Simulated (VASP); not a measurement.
# Be3B4 in VASP: single point with PBE

Aim: the single point of Be3B4 with PBE.

All numbers are computed with VASP 6.6.1; they aren't measurements. Logs are shortened: lines on timing, memory, paths and dates and some standing lists are left out, and cuts for length are marked.

### 1 The cell of the first run

The cell holds a sheet with vacuum, 7 atoms: a = 4.911 Å, b = 4.911 Å, c = 26.322 Å, α = 90.00°, β = 90.00°, γ = 104.20°.

### 2 Single point, PBE

INCAR

```
SYSTEM = Be3B4
ALGO = Normal
DIPOL = 0.5 0.5 0.307
EDIFF = 1E-6
ENCUT = 520
GGA = PE
GGA_COMPAT = .False.
IDIPOL = 3
ISIF = 2
ISMEAR = 0
LASPH = .True.
LCHARG = .True.
LDIPOL = .True.
LELF = .True.
LREAL = .False.
LVACPOTAV = .True.
LVHAR = .True.
LWAVE = .False.
NBANDS = 18
NELM = 120
NELMDL = -8
PREC = Accurate
SIGMA = 0.1
```

KPOINTS

```
k-points
0
Gamma
  4 4 1
  0 0 0
```

POSCAR

```
Be3B4
1.0
    3.0167040542     -3.8754493600      0.0000000000
    3.0167040542      3.8754493600      0.0000000000
    0.0000000000      0.0000000000     26.3222732800
Be B
3 4
Direct
    0.8948057018      0.7821582118      0.3073906683
    0.4678417882      0.3551942982      0.3073906683
    0.0643678683      0.1856321317      0.3072295851
    0.1708446818      0.5779368821      0.3073490807
    0.6720631179      0.0791553182      0.3073490807
    0.8389977947      0.4110022053      0.3074065402
    0.3271960173      0.9228039827      0.3073158932
```

Potentials or basis: VASP PAW PBE potentials, release 64 (Be, B).

The run is started by

```sh
> cat potpaw_PBE.64/Be/POTCAR potpaw_PBE.64/B/POTCAR > POTCAR
> mpirun -np 1 vasp_std > vasp.out
```

OUTCAR:

```text
SYSTEM = Be3B4
   EDIFF = 1E-6
   ENCUT = 520
   GGA = PE
   ISIF = 2
   ISMEAR = 0
   LASPH = .True.
   LREAL = .False.
   NELM = 120
   NELMDL = -8
   PREC = Accurate

 ion  position               nearest neighbor table
   1  0.895  0.782  0.307-   6 1.78   4 1.87   3 1.95   5 2.03   7 2.07
   2  0.468  0.355  0.307-   6 1.78   5 1.87   3 1.95   4 2.03   7 2.07
   3  0.064  0.186  0.307-   6 1.75   5 1.87   4 1.87   2 1.95   1 1.95   7 2.04
   4  0.171  0.578  0.307-   6 1.63   7 1.68   3 1.87   1 1.87   2 2.03
   5  0.672  0.079  0.307-   6 1.63   7 1.68   3 1.87   2 1.87   1 2.03
   6  0.839  0.411  0.307-   4 1.63   5 1.63   3 1.75   2 1.78   1 1.78
   7  0.327  0.923  0.307-   4 1.68   5 1.68   3 2.04   2 2.07   1 2.07

  LATTYP: Found a base centered orthorhombic cell.
 ALAT       =     6.0334081084
 B/A-ratio  =     1.2846634242
 C/A-ratio  =     4.3627536555

  Lattice vectors:

 A1 = (   3.0167040542,  -3.8754493600,   0.0000000000)
 A2 = (   3.0167040542,   3.8754493600,   0.0000000000)
 A3 = (   0.0000000000,   0.0000000000,  26.3222732800)

Analysis of symmetry for initial positions (statically):
=====================================================================
 Subroutine PRICEL returns:
 Original cell was already a primitive cell.

 Routine SETGRP: Setting up the symmetry group for a
 base centered orthorhombic supercell.

 Subroutine GETGRP returns: Found  2 space group operations
 (whereof  1 operations were pure point group operations)
 out of a pool of  8 trial point group operations.

The static configuration has the point symmetry C_1 .
 The point group associated with its full space group is C_1h.

Analysis of symmetry for dynamics (positions and initial velocities):
=====================================================================
 Subroutine PRICEL returns:
 Original cell was already a primitive cell.

 Routine SETGRP: Setting up the symmetry group for a
 base centered orthorhombic supercell.

 Subroutine GETGRP returns: Found  2 space group operations
 (whereof  1 operations were pure point group operations)
 out of a pool of  8 trial point group operations.

The dynamic configuration has the point symmetry C_1 .
 The point group associated with its full space group is C_1h.

 Subroutine INISYM returns: Found  2 space group operations
 (whereof  1 operations are pure point group operations),
 and found     1 'primitive' translations

----------------------------------------------------------------------------------------

                                     Primitive cell

  volume of cell :     615.4718

  direct lattice vectors                    reciprocal lattice vectors
     3.016704054 -3.875449360  0.000000000     0.165743802 -0.129017297  0.000000000
     3.016704054  3.875449360  0.000000000     0.165743802  0.129017297  0.000000000
     0.000000000  0.000000000 26.322273280     0.000000000  0.000000000  0.037990640

  length of vectors
     4.911172069  4.911172069 26.322273280     0.210039213  0.210039213  0.037990640

  position of ions in fractional coordinates (direct lattice)
     0.894805702  0.782158212  0.307390668
     0.467841788  0.355194298  0.307390668
     0.064367868  0.185632132  0.307229585
     0.170844682  0.577936882  0.307349081
     0.672063118  0.079155318  0.307349081
     0.838997795  0.411002205  0.307406540
     0.327196017  0.922803983  0.307315893

  ion indices of the primitive-cell ions
   primitive index   ion index
                 1           1
                 2           2
                 3           3
                 4           4
                 5           5
                 6           6
                 7           7

----------------------------------------------------------------------------------------

 KPOINTS: k-points

Automatic generation of k-mesh.
 Grid dimensions read from file:
 generate k-points for:    4    4    1

 Generating k-lattice:

  Cartesian coordinates                     Fractional coordinates (reciprocal lattice)
     0.041435951 -0.032254324  0.000000000     0.250000000  0.000000000  0.000000000
     0.041435951  0.032254324  0.000000000     0.000000000  0.250000000  0.000000000
     0.000000000  0.000000000  0.037990640     0.000000000  0.000000000  1.000000000

  Length of vectors
     0.052509803  0.052509803  0.037990640

  Shift w.r.t. Gamma in fractional coordinates (k-lattice)
     0.000000000  0.000000000  0.000000000

 Subroutine IBZKPT returns following result:
 ===========================================

 Found      7 irreducible k-points:

 Following reciprocal coordinates:
            Coordinates               Weight
  0.000000  0.000000  0.000000      1.000000
  0.250000  0.000000  0.000000      4.000000
  0.500000  0.000000  0.000000      2.000000
  0.250000  0.250000  0.000000      2.000000
  0.500000  0.250000  0.000000      4.000000
 -0.250000  0.250000  0.000000      2.000000
  0.500000  0.500000  0.000000      1.000000
   k-points           NKPTS =      7   k-points in BZ     NKDIM =      7   number of bands    NBANDS=     18
   number of dos      NEDOS =    301   number of ions     NIONS =      7
   total plane-waves  NPLWV = 313600
   dimension x,y,z NGX =    40 NGY =   40 NGZ =  196
   dimension x,y,z NGXF=    80 NGYF=   80 NGZF=  392
   ions per type =               3   4
   NGX,Y,Z   is equivalent  to a cutoff of  13.54, 13.54, 12.38 a.u.
   NGXF,Y,Z  is equivalent  to a cutoff of  27.08, 27.08, 24.76 a.u.
 SYSTEM =  Be3B4
   PREC   = accura    normal or accurate (medium, high low for compatibility)
   ISTART =      0    job   : 0-new  1-cont  2-samecut
   ICHARG =      2    charge: 1-file 2-atom 10-const
   ISPIN  =      1    spin polarized calculation?
   LNONCOLLINEAR =      F non collinear calculations
   LSORBIT =      F    spin-orbit coupling
   LASPH  =      T    aspherical Exc in radial PAW
   ENCUT  =  520.0 eV  38.22 Ry    6.18 a.u.   9.13  9.13 48.94*2*pi/ulx,y,z
   NELM   =    120;   NELMIN=  2; NELMDL= -8     # of ELM steps
   EDIFF  = 0.1E-05   stopping-criterion for ELM
   LREAL  =      F    real-space projection
   EDIFFG = 0.1E-04   stopping-criterion for IOM
   NSW    =      0    number of steps for IOM
   IBRION =     -1    ionic relax: 0-MD 1-quasi-New 2-CG
   NFREE  =      0    steps in history (QN), initial steepest desc. (CG)
   ISIF   =      2    stress and relaxation
   ISYM   =      2    0-nonsym 1-usesym 2-fastsym
   POTIM  = 0.5000    time-step for ionic-motion
   TEBEG  =    0.0;   TEEND  =   0.0 temperature during run
   PSTRESS=    0.0 pullay stress
   NELECT =      18.0000    total number of electrons
   NUPDOWN=      -1.0000    fix difference up-down
   EMIN   =  10.00;   EMAX   =-10.00  energy-range for DOS
   EFERMI =   0.00;   METHOD = LEGACY
   ISMEAR =     0;   SIGMA  =   0.10  broadening in eV -4-tet -1-fermi 0-gaus
   EFERMI_NEDOS =   21; number of points for ismear=-14 and -15
   IALGO  =     38    algorithm
   IMIX   =      4    mixing-type and parameters
     AMIX     =   0.40;   BMIX     =  1.00
     AMIX_MAG =   1.60;   BMIX_MAG =  1.00
  volume/ion in A,a.u.               =      87.92       593.34
  Fermi-wavevector in a.u.,A,eV,Ry     =   0.504386  0.953151  3.461392  0.254405
  Thomas-Fermi vector in A             =   1.514382
   LORBIT       =      0    0 simple, 1 ext, 2 COOP (PROOUT), +10 PAW based schemes
   GGA     = PE    functional components
   LHFCALC =     F    Hartree Fock is set to
   AEXX    =    0.0000 exact exchange contribution
   IVDW    =     0    specifies the selected vdW correction
   LEPSILON=     F    determine dielectric tensor
   LRPA    =     F    only Hartree local field effects (RPA)
 non-spin polarized calculation
 Gauss-broadening in eV      SIGMA  =   0.10
  energy-cutoff  :      520.00
  volume of cell :      615.47
 maximum number of plane-waves:     16598
 NGX is ok and might be reduce to    40

 dipolmoment           0.000000      0.000000     -0.000010 electrons x Angstroem

 number of electron      18.0000000 magnetization

 dipolmoment           0.000000      0.000000      0.000067 electrons x Angstroem

 Free energy of the ion-electron system (eV)
  ---------------------------------------------------
  ext. energy  EPLUGINS =         0.00000000
  ---------------------------------------------------
  free energy    TOTEN  =       -34.86468554 eV

  energy without entropy =      -34.84354559  energy(sigma->0) =      -34.85411557

 E-fermi :  -3.9202     XC(G=0):  -1.5837

 val. band max:       -3.9226254389   @ k =   0.2500   0.0000   0.0000
 cond. band min:      -3.9154493424   @ k =   0.2500   0.2500   0.0000
 fundamental gap:      0.0071760965
 Fermi energy:        -3.9202405505

 k-point     1 :       0.0000    0.0000    0.0000
  band No.  band energies     occupation
      1     -14.6740      2.00000
      2     -11.6597      2.00000
      3     -11.1757      2.00000
      4      -8.2537      2.00000
      5      -8.2495      2.00000
      6      -7.1956      2.00000
[... 10 lines left out ...]
     17       1.4299      0.00000
     18       1.7636      0.00000

 k-point     2 :       0.2500    0.0000    0.0000
  band No.  band energies     occupation
      1     -14.4686      2.00000
      2     -12.6275      2.00000
      3     -10.1360      2.00000
      4      -8.9110      2.00000
      5      -8.1300      2.00000
      6      -7.1389      2.00000
[... 10 lines left out ...]
     17       1.9570      0.00000
     18       2.1411      0.00000

 k-point     3 :       0.5000    0.0000    0.0000
  band No.  band energies     occupation
      1     -14.0981      2.00000
      2     -13.3365      2.00000
      3      -9.4284      2.00000
      4      -9.0742      2.00000
      5      -8.2231      2.00000
      6      -7.7755      2.00000
[... 10 lines left out ...]
     17       2.2439      0.00000
     18       2.3032      0.00000

 k-point     4 :       0.2500    0.2500    0.0000
  band No.  band energies     occupation
      1     -14.1438      2.00000
      2     -13.2353      2.00000
      3     -10.0048      2.00000
      4      -8.5965      2.00000
      5      -8.2935      2.00000
      6      -7.3258      2.00000
[... 10 lines left out ...]
     17       2.3982      0.00000
     18       2.7035      0.00000

 k-point     5 :       0.5000    0.2500    0.0000
  band No.  band energies     occupation
      1     -14.1774      2.00000
      2     -12.9088      2.00000
      3     -10.6696      2.00000
      4      -9.5340      2.00000
      5      -7.6183      2.00000
      6      -6.4587      2.00000
[... 10 lines left out ...]
     17       2.4975      0.00000
     18       2.5144      0.00000

 k-point     6 :      -0.2500    0.2500    0.0000
  band No.  band energies     occupation
      1     -14.4702      2.00000
      2     -11.8695      2.00000
      3     -11.5219      2.00000
      4      -9.1937      2.00000
      5      -7.5694      2.00000
      6      -7.0805      2.00000
[... 10 lines left out ...]
     17       1.9860      0.00000
     18       2.1323      0.00000

 k-point     7 :       0.5000    0.5000    0.0000
  band No.  band energies     occupation
      1     -14.2189      2.00000
      2     -12.0416      2.00000
      3     -11.7949      2.00000
      4     -10.1308      2.00000
      5      -6.6613      2.00000
      6      -6.2671      2.00000
[... 10 lines left out ...]
     17       2.5024      0.00000
     18       2.6551      0.00000

------------------------ aborting loop because EDIFF is reached ----------------------------------------

 vacuum level on the upper side and lower side of the slab       (xc-potential included)        -0.113        -0.112

  FORCE on cell =-STRESS in cart. coord.  units (eV):
  Direction    XX          YY          ZZ          XY          YZ          ZX
  --------------------------------------------------------------------------------------
  -------------------------------------------------------------------------------------
  Total        0.0800797      0.1385346     -0.0185207      0.0000000      0.0000707      0.0000000
  in kB        0.2084609      0.3606290     -0.0482125      0.0000000      0.0001841      0.0000000
  external PRESSURE =       0.1736258 kB  Pullay stress =       0.0000000 kB

 VOLUME and BASIS-vectors are now :
 -----------------------------------------------------------------------------
  energy-cutoff  :      520.00
  volume of cell :      615.47
      direct lattice vectors                 reciprocal lattice vectors
     3.016704054 -3.875449360  0.000000000     0.165743802 -0.129017297  0.000000000
     3.016704054  3.875449360  0.000000000     0.165743802  0.129017297  0.000000000
     0.000000000  0.000000000 26.322273280     0.000000000  0.000000000  0.037990640

 POSITION                                       TOTAL-FORCE (eV/Angst)
 -----------------------------------------------------------------------------------
      5.05890     -0.43656      8.09122         0.000472      0.011130     -0.000597
      2.48286     -0.43656      8.09122        -0.000472      0.011130     -0.000597
      0.75418      0.46995      8.08698        -0.000000     -0.010054      0.000710
      2.25885      1.57767      8.09013         0.002467     -0.007778      0.000212
      2.26620     -2.29778      8.09013        -0.002467     -0.007778      0.000212
      3.77088     -1.65868      8.09164        -0.000000      0.008637     -0.001784
      3.77088      2.30825      8.08925        -0.000000     -0.005287      0.001844
 -----------------------------------------------------------------------------------
    total drift:                                0.000000      0.000018      0.000013

  FREE ENERGIE OF THE ION-ELECTRON SYSTEM (eV)
  ---------------------------------------------------
  free  energy   TOTEN  =       -34.8646855420 eV

  energy  without entropy=      -34.8435455895  energy(sigma->0) =      -34.85411557

 vacuum level on the upper side and lower side of the slab         0.944         0.943
```

It took 2.5 min on 1 thread of Intel Xeon 8481C, shared host; peak memory 0.64 GiB.

What came out:

```
Free energy                     : -34.8647 eV
Largest force                   : 0.011 eV/Å
Band gap on the k mesh          : zero (bands 9 and 10 overlap by 0.99 eV)
Work function of the upper face : 4.86 eV
Work function of the lower face : 4.86 eV
```

Forces in eV/Å, atoms in the order of the input:
```
Be   0.000  0.011 -0.001
Be   0.000  0.011 -0.001
Be   0.000 -0.010  0.001
B    0.002 -0.008  0.000
B   -0.002 -0.008  0.000
B    0.000  0.009 -0.002
B    0.000 -0.005  0.002
```
